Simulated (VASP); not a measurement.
Wanted: the native input for a VASP 6.6.1 run.

```yaml
Task: single point
Functional: PBE
Potentials_or_basis: VASP PAW PBE potentials, release 64 (Al, Co, Ni)
Cutoff: 520 eV
k_mesh: 14 × 14 × 4
Occupations: gaussian, width 0.1 eV
Spin: no spin polarisation
Dipole_correction: no
Further_INCAR_settings: ALGO = Fast; EDIFF = 1e-06; NBANDS = 42
```

The structure of Al5Co2Ni3 lies in POSCAR:

```
Al5Co2Ni3
1.0
    2.8672722369      0.0000000000      0.0000000000
    0.0000000000      2.8672722369      0.0000000000
    0.0000000000      0.0000000000     14.4845887594
Al Co Ni
5 2 3
Direct
    0.5000000000      0.5000000000      0.8989445082
    0.5000000000      0.5000000000      0.1010543721
    0.5000000000      0.5000000000      0.3030799881
    0.5000000000      0.5000000000      0.5000007486
    0.5000000000      0.5000000000      0.6969203902
    0.0000000000      0.0000000000      0.4013379736
    0.0000000000      0.0000000000      0.5986631319
    0.0000000000      0.0000000000      0.7969241712
    0.0000000000      0.0000000000      0.9999990719
    0.0000000000      0.0000000000      0.2030756443
```

The input as run:

INCAR

```
ALGO = Fast
EDIFF = 1E-6
ENCUT = 520
GGA = PE
ISIF = 2
ISMEAR = 0
LASPH = True
LCHARG = True
LELF = True
LREAL = False
LVHAR = True
LWAVE = False
NBANDS = 42
NELM = 80
PREC = Accurate
SIGMA = 0.1
```

KPOINTS

```
k-points
0
Gamma
  14 14 4
```

Potentials or basis: VASP PAW PBE potentials, release 64 (Al, Co, Ni).

The run is started by

```console
$ cat potpaw_PBE.64/Al/POTCAR potpaw_PBE.64/Co/POTCAR potpaw_PBE.64/Ni/POTCAR > POTCAR
$ mpirun -np 1 vasp_std > vasp.out
```

Results of the run:

| Property | Result |
| --- | --- |
| Pressure | 0.0 GPa |
| Largest force | 0.008 eV/Å |
| Band gap on the k mesh | zero (an odd number of electrons rules out a gap without spin polarisation) |

Caveat: the run has no spin polarisation.

Run time: 18 min on 1 thread of Oxide Virtual Turin-like Processor, with other jobs on the host, peak memory 0.54 GiB.
